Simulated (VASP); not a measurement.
# NiSeO in VASP: further runs

The runs below take NiSeO through relaxation of cell and atoms, with PBE, PBEsol, LDA.

All numbers are computed with VASP 6.6.1; they aren't measurements. Logs are shortened: lines on timing, memory, paths and dates and some standing lists are left out, and cuts for length are marked.

## 1. The cell of the first run

The cell holds a slab with vacuum, 3 atoms: a = 3.149 Å, b = 3.149 Å, c = 18.000 Å, α = 90.00°, β = 90.00°, γ = 120.00°.

## 2. Relaxation of cell and atoms, PBE

Input file INCAR:

```
PREC = Accurate
ENCUT = 700
EDIFF = 1E-7
ISMEAR = -1
SIGMA = 0.02
LREAL = False
LASPH = True
NELM = 120
ALGO = Normal
ISIF = 3
LWAVE = False
LCHARG = False
LDIPOL = True
IDIPOL = 3
DIPOL = 0.5 0.5 0.500
GGA = PE
IBRION = 2
NSW = 80
EDIFFG = -0.005
GGA_COMPAT = False
NELMIN = 4
NELMDL = -8
LATTICE_CONSTRAINTS = .TRUE. .TRUE. .FALSE.
```

Input file KPOINTS:

```
regular mesh
0
Gamma
  12 12 1
```

Input file POSCAR:

```
NiSeO
1.0
    3.1487285900      0.0000000000      0.0000000000
   -1.5743642950      2.7268789486      0.0000000000
    0.0000000000      0.0000000000     18.0000000000
Ni O Se
1 1 1
Direct
    0.0000000000      0.0000000000      0.5000000000
    0.3333333333      0.6666666667      0.5710804537
    0.6666666667      0.3333333333      0.4289195463
```

Potentials or basis: VASP PAW PBE potentials, release 64 (Ni, O, Se).

Launch:

```console
> cat potpaw_PBE.64/Ni/POTCAR potpaw_PBE.64/O/POTCAR potpaw_PBE.64/Se/POTCAR > POTCAR
> mpirun -np 1 vasp_std > vasp.out
```

OUTCAR:

```text
PREC = Accurate
   ENCUT = 700
   EDIFF = 1E-7
   ISMEAR = -1
   LREAL = False
   LASPH = True
   NELM = 120
   ISIF = 3
   GGA = PE
   IBRION = 2
   NSW = 80
   EDIFFG = -0.005
   NELMIN = 4
   NELMDL = -8

 ion  position               nearest neighbor table
   1  0.000  0.000  0.500-   2 2.22   3 2.22   3 2.22   2 2.22   3 2.22   2 2.22
   2  0.333  0.667  0.571-   1 2.22   1 2.22   1 2.22
   3  0.667  0.333  0.429-   1 2.22   1 2.22   1 2.22

  LATTYP: Found a hexagonal cell.
 ALAT       =     3.1487285900
 C/A-ratio  =     5.7165930583

  Lattice vectors:

 A1 = (   3.1487285900,   0.0000000000,   0.0000000000)
 A2 = (  -1.5743642950,   2.7268789486,   0.0000000000)
 A3 = (   0.0000000000,   0.0000000000,  18.0000000000)

Analysis of symmetry for initial positions (statically):
=====================================================================
 Subroutine PRICEL returns:
 Original cell was already a primitive cell.

 Routine SETGRP: Setting up the symmetry group for a
 hexagonal supercell.

 Subroutine GETGRP returns: Found  6 space group operations
 (whereof  6 operations were pure point group operations)
 out of a pool of 24 trial point group operations.

The static configuration has the point symmetry C_3v.

Analysis of symmetry for dynamics (positions and initial velocities):
=====================================================================
 Subroutine PRICEL returns:
 Original cell was already a primitive cell.

 Routine SETGRP: Setting up the symmetry group for a
 hexagonal supercell.

 Subroutine GETGRP returns: Found  6 space group operations
 (whereof  6 operations were pure point group operations)
 out of a pool of 24 trial point group operations.

The dynamic configuration has the point symmetry C_3v.

 Subroutine INISYM returns: Found  6 space group operations
 (whereof  6 operations are pure point group operations),
 and found     1 'primitive' translations

----------------------------------------------------------------------------------------

                                     Primitive cell

  volume of cell :     154.5516

  direct lattice vectors                    reciprocal lattice vectors
     3.148728590  0.000000000  0.000000000     0.317588503  0.183359808  0.000000000
[... 119 lines left out ...]
   NGX = 13   NGY = 13   NGZ = 77

--------------------------------------- Ionic step        1  -------------------------------------------

 number of electron      22.0000005 magnetization

 Free energy of the ion-electron system (eV)
  ---------------------------------------------------
  ext. energy  EPLUGINS =         0.00000000
  ---------------------------------------------------
  free energy    TOTEN  =       -13.78136669 eV

  energy without entropy =      -13.78129437  energy(sigma->0) =      -13.78133053

------------------------ aborting loop because EDIFF is reached ----------------------------------------

  FORCE on cell =-STRESS in cart. coord.  units (eV):
  Direction    XX          YY          ZZ          XY          YZ          ZX
  --------------------------------------------------------------------------------------
  -------------------------------------------------------------------------------------
  Total        0.7401982      0.7401982     -2.9571794      0.0000000     -0.0000000      0.0000000
  in kB        7.6733505      7.6733505    -30.6559414      0.0000000     -0.0000000      0.0000000
  external PRESSURE =      -5.1030801 kB  Pullay stress =       0.0000000 kB
[... 92 lines left out ...]
  FREE ENERGIE OF THE ION-ELECTRON SYSTEM (eV)
  ---------------------------------------------------
  free  energy   TOTEN  =       -14.5113003182 eV

  energy  without entropy=      -14.5046851529  energy(sigma->0) =      -14.50799274

[... ionic steps 4 to 16 ...]

--------------------------------------- Ionic step       17  -------------------------------------------

 number of electron      22.0000007 magnetization

------------------------ aborting loop because EDIFF is reached ----------------------------------------
[... 69 lines left out ...]
--------------------------------------- Ionic step       19  -------------------------------------------

 number of electron      22.0000007 magnetization

 dipolmoment           0.000000      0.000000      0.133750 electrons x Angstroem

 Free energy of the ion-electron system (eV)
  ---------------------------------------------------
  ext. energy  EPLUGINS =         0.00000000
  ---------------------------------------------------
  free energy    TOTEN  =       -14.61668478 eV

  energy without entropy =      -14.60972073  energy(sigma->0) =      -14.61320275

 E-fermi :  -3.1533     XC(G=0):  -3.5658

 val. band max:       -3.1630866280   @ k =   0.0833   0.0000   0.0000
 cond. band min:      -3.1476477301   @ k =   0.0833   0.0000   0.0000
 fundamental gap:      0.0154388979
 Fermi energy:        -3.1532755762

 k-point     1 :       0.0000    0.0000    0.0000
  band No.  band energies     occupation
      1     -20.9405      2.00000
      2     -17.9266      2.00000
      3      -8.3598      2.00000
      4      -7.5035      2.00000
      5      -7.5035      2.00000
      6      -5.5742      2.00000
      7      -5.2561      2.00000
      8      -5.2561      2.00000
      9      -3.4762      2.00000
     10      -3.1069      0.17915
     11      -3.1069      0.17915
     12      -0.7106      0.00000
     13      -0.7106      0.00000
     14       0.9046      0.00000
[... 313 lines left out ...]
      4      -8.6356      2.00000
      5      -7.5815      2.00000
      6      -6.5484      2.00000
      7      -6.4522      2.00000
      8      -5.7961      2.00000
      9      -4.6710      2.00000
     10      -4.5846      2.00000
     11      -4.0268      2.00000
     12      -3.3897      1.99999
     13      -1.5520      0.00000
     14       3.7371      0.00000
     15       4.7699      0.00000

------------------------ aborting loop because EDIFF is reached ----------------------------------------

 vacuum level on the upper side and lower side of the slab       (xc-potential included)         1.320        -1.446

  FORCE on cell =-STRESS in cart. coord.  units (eV):
  Direction    XX          YY          ZZ          XY          YZ          ZX
  --------------------------------------------------------------------------------------
  -------------------------------------------------------------------------------------
  Total       -0.0051123     -0.0051123     -0.0257622     -0.0000000      0.0000000      0.0000000
  in kB       -0.0534572     -0.0534572     -0.2693830     -0.0000000      0.0000000      0.0000000
  external PRESSURE =      -0.1254324 kB  Pullay stress =       0.0000000 kB
[... 18 lines left out ...]
  FREE ENERGIE OF THE ION-ELECTRON SYSTEM (eV)
  ---------------------------------------------------
  free  energy   TOTEN  =       -14.6166847754 eV

  energy  without entropy=      -14.6097207335  energy(sigma->0) =      -14.61320275

 reached required accuracy - stopping structural energy minimisation

 vacuum level on the upper side and lower side of the slab         4.347         1.508
```

OSZICAR:

```text
N       E                     dE             d eps       ncg     rms          rms(c)
DAV:   1     0.187092167381E+03    0.18709E+03   -0.10234E+04   570   0.150E+03
DAV:   2     0.113377047365E+02   -0.17575E+03   -0.16742E+03   745   0.286E+02
DAV:   3    -0.185469453882E+02   -0.29885E+02   -0.28744E+02   736   0.125E+02
[... 279 lines left out ...]
DAV:   2    -0.146166909520E+02   -0.53530E-05   -0.35748E-05   771   0.149E-01    0.244E-02
DAV:   3    -0.146166849215E+02    0.60306E-05   -0.18265E-05   718   0.119E-01    0.426E-03
DAV:   4    -0.146166849100E+02    0.11468E-07   -0.15267E-06   759   0.166E-02    0.201E-03
DAV:   5    -0.146166848235E+02    0.86570E-07   -0.11666E-06   495   0.782E-03    0.168E-03
DAV:   6    -0.146166847754E+02    0.48074E-07   -0.23269E-07   488   0.442E-03
  19 F= -.14616685E+02 E0= -.14613203E+02  d E =-.239930E-05
```

CONTCAR:

```text
NiSeO
   1.00000000000000
     3.1351607487238766    0.0000000000000000    0.0000000000000000
    -1.5675803743619383    2.7151288533797828    0.0000000000000000
     0.0000000000000000    0.0000000000000000   18.0000000000000000
  Ni              O               Se
     1     1     1
Direct
     0.0000000000000000    0.0000000000000000    0.5118925188668659
     0.3333333332999970    0.6666666667000030    0.5580901574582838
     0.6666666667000030    0.3333333332999970    0.4300173236748502

  0.00000000E+00  0.00000000E+00  0.00000000E+00
  0.00000000E+00  0.00000000E+00  0.00000000E+00
  0.00000000E+00  0.00000000E+00  0.00000000E+00
```

It took 14 min on 1 thread of Intel Xeon 6975P-C (Granite Rapids), shared host; peak memory 0.43 GiB.

Results:

- Free energy: -14.6167 eV
- Relaxed cell: a = 3.135 Å, b = 3.135 Å, c = 18.000 Å, α = 90.00°, β = 90.00°, γ = 120.00°
- Space group after relaxing (to 0.1 Å): P3m1 (No. 156)
- Energy gained by relaxing: 278.4 meV/atom
- Ionic steps: 19
- Largest force after relaxing: 0.004 eV/Å
- Band gap on the k mesh: zero (bands 11 and 12 overlap by 0.28 eV)

Forces in eV/Å, atoms in the order of the input:
```
Ni   0.000  0.000  0.000
O    0.000  0.000  0.004
Se   0.000  0.000 -0.004
```

Step by step:
```tsv
step	energy change (eV)	largest force (eV/Å)	pressure (GPa)	volume (Å³)
1	0.0000	4.2618	-0.51	154.55
2	-0.7241	1.0447	-2.37	158.25
3	-0.7299	0.9113	-2.43	158.71
4	-0.7840	0.8618	1.43	146.35
5	-0.8238	0.4476	-0.28	150.93
6	-0.8321	0.0922	-0.06	150.33
7	-0.8322	0.0760	-0.03	150.26
8	-0.8327	0.0639	-0.01	150.50
9	-0.8339	0.0413	0.04	151.22
10	-0.8344	0.1234	0.16	152.66
11	-0.8346	0.0857	0.12	152.15
12	-0.8349	0.0658	0.07	152.56
13	-0.8352	0.0524	0.02	152.94
14	-0.8352	0.0192	-0.08	153.71
15	-0.8353	0.0346	-0.04	153.35
16	-0.8353	0.0373	-0.04	153.29
17	-0.8353	0.0167	-0.02	153.25
18	-0.8353	0.0073	0.00	153.21
19	-0.8353	0.0043	-0.01	153.22
```

Final structure:
```
Ni O Se
1.0
     3.13516    0.00000    0.00000
    -1.56758    2.71513    0.00000
     0.00000    0.00000   18.00000
Ni O Se
1 1 1
Direct
  0.00000 0.00000 0.51189
  0.33333 0.66667 0.55809
  0.66667 0.33333 0.43002
```

Caveat: the relaxation moved the vacuum too, so the length across it says nothing of the material; the run has no spin polarisation; semilocal functionals often make such compounds metallic where correlation or magnetic order opens a gap, which also shifts bond lengths.

## 3. Relaxation of cell and atoms, PBEsol

This run uses another cell than the first one.

Input file INCAR:

```
  PREC = Accurate
  ENCUT = 700
  EDIFF = 1E-7
  ISMEAR = -1
  SIGMA = 0.02
  LREAL = F
  LASPH = T
  NELM = 120
  ALGO = Normal
  ISIF = 3
  LWAVE = F
  LCHARG = F
  LDIPOL = T
  IDIPOL = 3
  DIPOL = 0.5 0.5 0.311
  GGA = PS
  IBRION = 2
  NSW = 80
  EDIFFG = -0.005
  GGA_COMPAT = F
  NELMIN = 4
  NELMDL = -8
  LATTICE_CONSTRAINTS = .TRUE. .TRUE. .FALSE.
```

Input file KPOINTS:

```
Automatic mesh
0
Gamma
  12 12 1
```

Input file POSCAR:

```
NiSeO
1.0
    3.1717049975      0.0000000000      0.0000000000
   -1.5858524987      2.7467771011      0.0000000000
    0.0000000000      0.0000000000     28.9177926664
Ni O Se
1 1 1
Direct
    0.0000000000      0.0000000000      0.3175771191
    0.3333333333      0.6666666667      0.3467522287
    0.6666666667      0.3333333333      0.2693518744
```

Potentials or basis: VASP PAW PBE potentials, release 64 (Ni, O, Se).

Launch:

```console
> cat potpaw_PBE.64/Ni/POTCAR potpaw_PBE.64/O/POTCAR potpaw_PBE.64/Se/POTCAR > POTCAR
> mpirun -np 1 vasp_std > vasp.out
```

Wall time 26 min (1 thread of Intel Xeon 6975P-C (Granite Rapids), shared host); peak memory 0.59 GiB.

It converged, with:

- Free energy: -15.9391 eV
- Relaxed cell: a = 3.061 Å, b = 3.061 Å, c = 28.918 Å, α = 90.00°, β = 90.00°, γ = 120.00°
- Space group after relaxing (to 0.1 Å): P3m1 (No. 156)
- Energy gained by relaxing: 16.1 meV/atom
- Ionic steps: 29
- Largest force after relaxing: 0.005 eV/Å
- Band gap on the k mesh: zero (bands 11 and 12 overlap by 0.47 eV)

Forces on the atoms (eV/Å):
```
Ni   0.000  0.000 -0.005
O    0.000  0.000  0.003
Se   0.000  0.000  0.002
```

The path:
```tsv
step	energy change (eV)	largest force (eV/Å)	pressure (GPa)	volume (Å³)
1	0.0000	0.4404	-0.86	251.93
2	-0.0174	0.6588	0.70	239.28
3	-0.0303	0.3320	0.04	244.13
4	-0.0367	0.2093	0.05	242.99
5	-0.0377	0.1699	0.06	242.50
6	-0.0377	0.1914	0.07	242.36
7	-0.0402	0.1365	-0.03	241.91
8	-0.0422	0.0636	-0.22	241.11
9	-0.0435	0.0373	-0.20	240.28
10	-0.0467	0.0287	-0.11	237.82
11	-0.0475	0.0834	0.09	232.93
12	-0.0482	0.0695	0.00	235.00
13	-0.0482	0.0712	0.00	234.80
14	-0.0482	0.0723	0.01	234.67
15	-0.0483	0.0418	0.01	234.47
16	-0.0483	0.0108	0.01	234.27
17	-0.0483	0.0095	0.00	234.41
18	-0.0483	0.0235	-0.04	234.85
19	-0.0483	0.0134	-0.03	234.59
20	-0.0483	0.0121	-0.01	234.52
21	-0.0483	0.0120	-0.02	234.54
22	-0.0483	0.0122	-0.02	234.53
23	-0.0483	0.0121	-0.01	234.53
24	-0.0483	0.0076	-0.01	234.56
25	-0.0483	0.0079	-0.01	234.57
26	-0.0483	0.0074	-0.01	234.59
27	-0.0483	0.0074	-0.01	234.59
28	-0.0483	0.0090	-0.01	234.61
29	-0.0483	0.0047	0.00	234.60
```

Final structure:
```
Ni O Se
1.0
     3.06068    0.00000    0.00000
    -1.53034    2.65063    0.00000
     0.00000    0.00000   28.91779
Ni O Se
1 1 1
Cartesian
  0.0000 0.0000 9.2296
  0.0000 1.7671 10.0508
  1.5303 0.8835 7.7196
```

Levels at points of the mesh, in eV from the Fermi level:
| k point | band 7 | band 8 | band 9 | band 10 | band 11 | band 12 | band 13 | band 14 | band 15 |
| --- | --- | --- | --- | --- | --- | --- | --- | --- | --- |
| (0.00, 0.00, 0.00) | -2.25 | -2.25 | -0.36 | 0.11 | 0.11 | 2.64 | 2.64 | 3.97 | 4.90 |
| (0.50, 0.00, 0.00) | -3.24 | -2.36 | -1.61 | -1.49 | -0.97 | 0.92 | 1.62 | 5.27 | 6.80 |

Caveat: the relaxation moved the vacuum too, so the length across it says nothing of the material; the PAW data sets were made with another functional, which shifts forces and pressure a little; the run has no spin polarisation; semilocal functionals often make such compounds metallic where correlation or magnetic order opens a gap, which also shifts bond lengths. Spin polarisation is off, so any magnetic state and its effect on volume and gap are missing.

## 4. Relaxation of cell and atoms, LDA

This run uses another cell than the first one.

Input file INCAR:

```
SYSTEM = NiSeO
PREC     = Accurate       ! precision mode
ENCUT    = 700            ! plane-wave cutoff, eV
EDIFF    = 1E-7           ! SCF threshold, eV
ISMEAR   = -1             ! smearing method
SIGMA    = 0.02           ! smearing width, eV
LREAL    = .FALSE.        ! projectors in reciprocal space
LASPH    = .TRUE.         ! aspherical terms in the spheres
NELM     = 120            ! most SCF steps
ALGO     = Normal         ! electronic algorithm
ISIF     = 3              ! what is computed and relaxed
LWAVE    = .FALSE.        ! write WAVECAR
LCHARG   = .FALSE.        ! write CHGCAR
LDIPOL   = .TRUE.       
IDIPOL   = 3            
DIPOL    = 0.5 0.5 0.311
GGA      = CA             ! functional
IBRION   = 2              ! ionic algorithm
NSW      = 80             ! ionic steps
EDIFFG   = -0.005         ! ionic threshold
GGA_COMPAT= .FALSE.      
NELMIN   = 4            
NELMDL   = -8           
LATTICE_CONSTRAINTS= .TRUE. .TRUE. .FALSE.
```

Input file KPOINTS:

```
Automatic mesh
0
G
  12 12 1
  0 0 0
```

POSCAR is that of step 3.

Potentials or basis: VASP PAW LDA potentials, release 64 (Ni, O, Se).

Launch:

```console
> cat potpaw_LDA.64/Ni/POTCAR potpaw_LDA.64/O/POTCAR potpaw_LDA.64/Se/POTCAR > POTCAR
> mpirun -np 1 vasp_std > vasp.out
```

Wall time 17 min (1 thread of Intel Xeon 6975P-C (Granite Rapids), shared host); peak memory 0.46 GiB.

The run converged. Its results:

- Free energy: -17.0872 eV
- Relaxed cell: a = 3.034 Å, b = 3.034 Å, c = 28.918 Å, α = 90.00°, β = 90.00°, γ = 120.00°
- Space group after relaxing (to 0.1 Å): P3m1 (No. 156)
- Energy gained by relaxing: 38.9 meV/atom
- Ionic steps: 13
- Largest force after relaxing: 0.005 eV/Å
- Band gap on the k mesh: zero (bands 11 and 12 overlap by 0.52 eV)

Forces on the atoms (eV/Å):
```
Ni   0.000  0.000 -0.005
O    0.000  0.000  0.002
Se   0.000  0.000  0.002
```

Step by step:
```tsv
step	energy change (eV)	largest force (eV/Å)	pressure (GPa)	volume (Å³)
1	0.0000	0.8391	-1.53	251.93
2	-0.0424	1.1216	1.49	230.09
3	-0.0940	0.5279	0.05	238.90
4	-0.1042	0.2003	0.08	237.59
5	-0.1044	0.1983	0.08	237.37
6	-0.1074	0.1212	-0.05	237.11
7	-0.1097	0.0493	-0.32	236.58
8	-0.1107	0.0529	-0.32	236.10
9	-0.1132	0.0695	-0.28	234.64
10	-0.1156	0.1135	-0.21	231.73
11	-0.1156	0.1221	-0.21	231.16
12	-0.1164	0.0675	-0.12	230.85
13	-0.1167	0.0046	-0.01	230.48
```

Final structure:
```
Ni O Se
1.0
     3.03370    0.00000    0.00000
    -1.51685    2.62726    0.00000
     0.00000    0.00000   28.91779
Ni O Se
1 1 1
Direct
  0.00000 0.00000 0.31925
  0.33333 0.66667 0.34701
  0.66667 0.33333 0.26742
```

Levels at points of the mesh, in eV from the Fermi level:
```tsv
k point	band 7	band 8	band 9	band 10	band 11	band 12	band 13	band 14	band 15
(0.00, 0.00, 0.00)	-2.35	-2.35	-0.37	0.11	0.11	2.72	2.72	3.95	5.02
(0.50, 0.00, 0.00)	-3.36	-2.46	-1.68	-1.55	-0.97	0.92	1.65	5.26	6.84
```

Caveat: the relaxation moved the vacuum too, so the length across it says nothing of the material; the run has no spin polarisation; semilocal functionals often make such compounds metallic where correlation or magnetic order opens a gap, which also shifts bond lengths. With open d or f shells a metallic result of LDA can be an artefact of self-interaction; +U or a hybrid may open a gap.

## 5. Summary

| level | potentials or basis | cell | gap on the mesh (eV) | relaxed volume (Å³/atom) |
| --- | --- | --- | --- | --- |
| PBE | VASP PAW PBE potentials, release 64 (Ni, O, Se) | relaxed from a = 3.149, b = 3.149, c = 18.000 Å, angles 90.0, 90.0, 120.0°, 3 atoms, atomic positions A | none | 51.07 |
| PBEsol | VASP PAW PBE potentials, release 64 (Ni, O, Se) | relaxed from a = 3.172, b = 3.172, c = 28.918 Å, angles 90.0, 90.0, 120.0°, 3 atoms, atomic positions B | none | 78.20 |
| LDA | VASP PAW LDA potentials, release 64 (Ni, O, Se) | relaxed from a = 3.172, b = 3.172, c = 28.918 Å, angles 90.0, 90.0, 120.0°, 3 atoms, atomic positions B | none | 76.83 |

Alike in all rows: task relaxation of cell and atoms; no spin polarisation; k mesh 12 × 12 × 1; cutoff (eV) 700; smearing fermi-dirac 0.02 eV.

Caveats: the relaxation moved the vacuum too, so the length across it says nothing of the material; the run has no spin polarisation; semilocal functionals often make such compounds metallic where correlation or magnetic order opens a gap, which also shifts bond lengths; the PAW data sets were made with another functional, which shifts forces and pressure a little (at least some runs).

Total energies depend on the potentials used, so only differences within one code and one set of settings carry meaning.

The gap in the log of VASP goes by the Fermi energy; the results here count the filled bands.